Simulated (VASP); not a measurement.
**MgTi7O15 (a cell with a defect): single point with PBE**

The system is MgTi7O15 (a cell with a defect).

```
CELL_PARAMETERS angstrom
4.64354 4.64354 0.00000
-4.64354 4.64354 0.00000
0.00000 0.00000 5.92737
ATOMIC_POSITIONS crystal
Ti 0.00453 0.48105 0.98946
Ti 0.50094 0.94193 0.00226
Ti 0.99090 0.98645 0.24175
Ti 0.99913 0.48303 0.47607
Ti 0.48600 0.02412 0.50301
Ti 0.98986 0.98999 0.74356
Ti 0.50229 0.52551 0.71299
Mg 0.50132 0.50190 0.25969
O 0.19396 0.48361 0.24950
O 0.69178 0.00830 0.24478
O 0.00254 0.18531 0.00231
O 0.00133 0.79874 0.00283
O 0.50403 0.67051 0.99443
O 0.31023 0.00343 0.24633
O 0.81043 0.48746 0.24831
O 0.20729 0.49028 0.75930
O 0.69491 0.00041 0.76434
O 0.00133 0.18565 0.50519
O 0.50326 0.71219 0.50497
O 0.00179 0.79819 0.50081
O 0.50326 0.30248 0.51230
O 0.31048 0.00695 0.76556
O 0.80086 0.48792 0.75609
```

```
Program                : VASP 6.6.1
Task                   : single point
Functional             : PBE
Potentials or basis    : VASP PAW PBE potentials, release 64 (Ti_sv, Mg, O)
Cutoff                 : 520 eV
k mesh                 : 1 × 1 × 1, shifted
Occupations            : fermi-dirac, width 0.01 eV
Spin                   : no spin polarisation
Dipole correction      : no
Further INCAR settings : ALGO = Normal; EDIFF = 1e-06; NBANDS = 105
```

| Item | Value |
| --- | --- |
| Pressure | 3.6 GPa |
| Largest force | 0.238 eV/Å |
| Band gap on the k mesh | 2.70 eV |

Forces in eV/Å, atoms in the order of the input:
```
Ti  -0.082  0.139  0.017
Ti  -0.072  0.086  0.088
Ti  -0.043  0.111  0.105
Ti  -0.070  0.169  0.152
Ti   0.045  0.048  0.055
Ti   0.010  0.136  0.130
Ti   0.074  0.026  0.052
Mg   0.012  0.022  0.008
O    0.045  0.070 -0.036
O    0.070 -0.050 -0.056
O    0.041 -0.093 -0.075
O    0.107 -0.098 -0.039
O    0.062 -0.086  0.046
O   -0.077 -0.038 -0.075
O   -0.048 -0.180 -0.033
O    0.023 -0.068 -0.072
O   -0.102  0.023 -0.068
O    0.054 -0.062 -0.092
O   -0.058  0.028 -0.086
O    0.038 -0.073  0.006
O   -0.008 -0.016  0.016
O    0.008 -0.073 -0.070
O   -0.026 -0.020  0.027
```

Stress tensor (GPa, compression positive):
```
 2.93 -3.73  0.11
-3.73  3.21 -0.09
 0.11 -0.09  4.68
```

Levels at points of the mesh, in eV from the valence-band top:
```
           k point  band 84  band 85  band 86  band 87  band 88  band 89  band 90  band 91  band 92  band 93
(0.25, 0.25, 0.25)    -0.62    -0.52    -0.47    -0.40    -0.01     2.72     2.80     2.88     2.98     3.08
```

Wall time 3.6 min on 1 thread of Intel Xeon 8481C (shared host), peak memory 0.37 GiB.
